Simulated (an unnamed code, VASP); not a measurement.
**AgCl in VASP and in the unnamed code**

```
CELL_PARAMETERS angstrom
0.05200 2.77315 2.77315
2.82515 0.00000 2.82515
2.77315 2.77315 0.05200
ATOMIC_POSITIONS crystal
Ag 0.50000 0.50000 0.50000
Cl 0.00000 0.00000 0.00000
```

Change from the starting cell: strain +0.0375 x Voigt [0, 0, 0, 0, 1, 0], atoms carried along.

Alike in both runs: task single point; functional r2SCAN; k mesh 8 × 8 × 8; occupations gaussian, width 0.05 eV; no spin polarisation.

```csv
,VASP,unnamed code
version,VASP 6.6.1,unnamed code
potentials or method,"VASP PAW PBE potentials, release 64 (Ag, Cl)","scalar-relativistic, plane waves, PAW"
plane-wave cutoff (eV),520,500
valence electrons in the cell,18,26
```

|  | VASP | unnamed code | unnamed code less VASP |
| --- | --- | --- | --- |
| gap on the k mesh at the Fermi level (eV) | 1.39 | 1.44 | +0.053 |
| least direct gap on the mesh (eV) | 3.67 | 3.71 | +0.043 |
| pressure (GPa) | -0.1 | 0.0 | +0.08 |
| traceless stress, the component that is largest in VASP (GPa) | -0.21 | -0.21 | -0.008 |

VASP's potentials were made for PBE, not for r2SCAN. VASP's potentials hold 18 valence electrons a cell and the unnamed code's 26, so a difference there can come from the potentials and not from the codes.

How long it took:

|  | VASP | unnamed code |
| --- | --- | --- |
| wall time | not given | 11 s |
| run on | 1 core | 1 thread |
| processor | Intel Xeon 8259CL | Arm Neoverse V1 |
| launch command | `mpirun -np 1 vasp_std > vasp.out` | `dft run input.yaml --threads 1 --pin off --max-ram 2560MiB --backend cpu --events-out ev --progress --plain --runs-dir out` |

Each run was timed once on a host shared with other jobs, which can slow it. A run may also have computed things that aren't shown. The unnamed code was a development build.
